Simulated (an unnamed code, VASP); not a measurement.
**Na2In2Sn3 in VASP and in the unnamed code**

The input INCAR:

```
PREC = Accurate
ENCUT = 600
EDIFF = 1E-7
ISMEAR = 0
SIGMA = 0.2
LREAL = False
LASPH = True
NELM = 80
ALGO = Fast
ISIF = 3
LWAVE = False
LCHARG = False
GGA = PE
IBRION = 2
NSW = 36
EDIFFG = -0.08
```

File KPOINTS:

```
regular mesh
0
Gamma
  3 3 4
```

File POSCAR:

```
Na2In2Sn3
1.0
    7.0555428900      0.0000000000      0.0000000000
   -3.5277714400      6.1102793800      0.0000000000
    0.0000000000      0.0000000000      4.7322739400
Na In Sn
2 2 3
Direct
    0.3333333300      0.6666666700      0.0000000000
    0.6666666700      0.3333333300      0.0000000000
    0.3333333300      0.6666666700      0.5000000000
    0.6666666700      0.3333333300      0.5000000000
    0.5000000000      0.0000000000      0.0000000000
    0.0000000000      0.5000000000      0.0000000000
    0.5000000000      0.5000000000      0.0000000000
```

Input for the unnamed code:

```yaml
crystal:
  lattice:
    - [7.05554289, 0.0, 0.0]
    - [-3.52777144, 6.11027938, 0.0]
    - [0.0, 0.0, 4.73227394]
  atoms:
    - { symbol: Na, position: [0.33333333, 0.66666667, 0.0] }
    - { symbol: Na, position: [0.66666667, 0.33333333, 0.0] }
    - { symbol: In, position: [0.33333333, 0.66666667, 0.5] }
    - { symbol: In, position: [0.66666667, 0.33333333, 0.5] }
    - { symbol: Sn, position: [0.5, 0.0, 0.0] }
    - { symbol: Sn, position: [0.0, 0.5, 0.0] }
    - { symbol: Sn, position: [0.5, 0.5, 0.0] }
basis:
  ecutwfc: 420
kpoints:
  mp_grid: { grid: [3, 3, 4] }
hamiltonian:
  xc: pbe
scf:
  occupations: { method: gaussian, width: 0.2 }
  lower_state_search: "off"
output:
  forces: true
  stress: true
  eigenvalues: true
relax:
  adjacent_minimum: "off"
  f_tol: 0.08
  max_steps: 16
  cell: { stress_tol: 0.8 }
```

Alike in both runs: task relaxation of cell and atoms; functional PBE; k mesh 3 × 3 × 4; occupations gaussian, width 0.2 eV; no spin polarisation.

|  | VASP | unnamed code |
| --- | --- | --- |
| version | VASP 6.6.1 | unnamed code |
| potentials or method | VASP PAW PBE potentials, release 64 (Na_pv, In_d, Sn_d), cutoff 600 eV | scalar-relativistic, plane waves, PAW |
| valence electrons in the cell | 82 | 86 |

The unnamed code gave:

| Property | Result |
| --- | --- |
| gap on the k mesh at the Fermi level, each at its own relaxed structure (eV) | none |
| relaxed volume (Å³/atom) | 67.19 |
| relaxed cell length with the largest relative difference (Å) | 5.713 |

Task: Estimate VASP's values.

Result: gap on the k mesh at the Fermi level, each at its own relaxed structure (eV): none; relaxed volume (Å³/atom): 67.52; relaxed cell length with the largest relative difference (Å): 5.684.

A gap of «none» marks a metal or a gap that the smearing closes. VASP's potentials hold 82 valence electrons a cell and the unnamed code's 86, so a difference there can come from the potentials and not from the codes.

Noted on VASP's run: the volume moved by over 15 %.

Cost of the runs:

- unnamed code: 103 s of wall time on 1 thread of an Arm Neoverse V1, started by `dft run input.yaml --threads 1 --pin off --max-ram 2560MiB --backend cpu --events-out ev --progress --plain --runs-dir out`.

Each run was timed once on a host shared with other jobs, which can slow it. The unnamed code's time covers its whole relaxation, of 11 steps. The unnamed code was a development build.
